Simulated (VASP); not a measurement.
BeAu, 8 atoms in the cell. Symmetry: P2_13, No. 198, cubic system. The conventional cell has a = 4.668 Å, b = 4.668 Å, c = 4.668 Å, α = 90.00°, β = 90.00°, γ = 90.00°. Be (site symmetry 3) has 7 Au at 2.47 to 2.53 Å and 6 Be at 2.89 Å within 3.3 Å. Within 3.3 Å of Au (site symmetry 3) lie 7 Be at 2.47 to 2.53 Å and 6 Au at 2.88 Å. 

```yaml
Program: VASP 6.6.1
Task: relaxation of cell and atoms
Functional: LDA
Potentials_or_basis: VASP PAW LDA potentials, release 64 (Be, Au)
Cutoff: 600 eV
k_mesh: 4 × 4 × 4
Occupations: fermi-dirac, width 0.05 eV
Spin: no spin polarisation
Dipole_correction: no
Further_INCAR_settings: ALGO = Normal; EDIFF = 1e-07; IBRION = 2; EDIFFG = -0.02; NSW = 80; ISIF = 3
```

Potentials or basis: VASP PAW LDA potentials, release 64 (Be, Au).

Command:

```sh
$ cat potpaw_LDA.64/Be/POTCAR potpaw_LDA.64/Au/POTCAR > POTCAR
$ mpirun -np 1 vasp_std > vasp.out
```

Hardware: 1 thread of Intel Xeon 8481C, with other jobs on the host.

Problem. How long does it take, and how much memory?

Solution. Run time: 4.2 min on 1 thread of Intel Xeon 8481C, with other jobs on the host, peak memory 0.23 GiB. Counts: scf iterations 89, k points 11, ion steps 11.
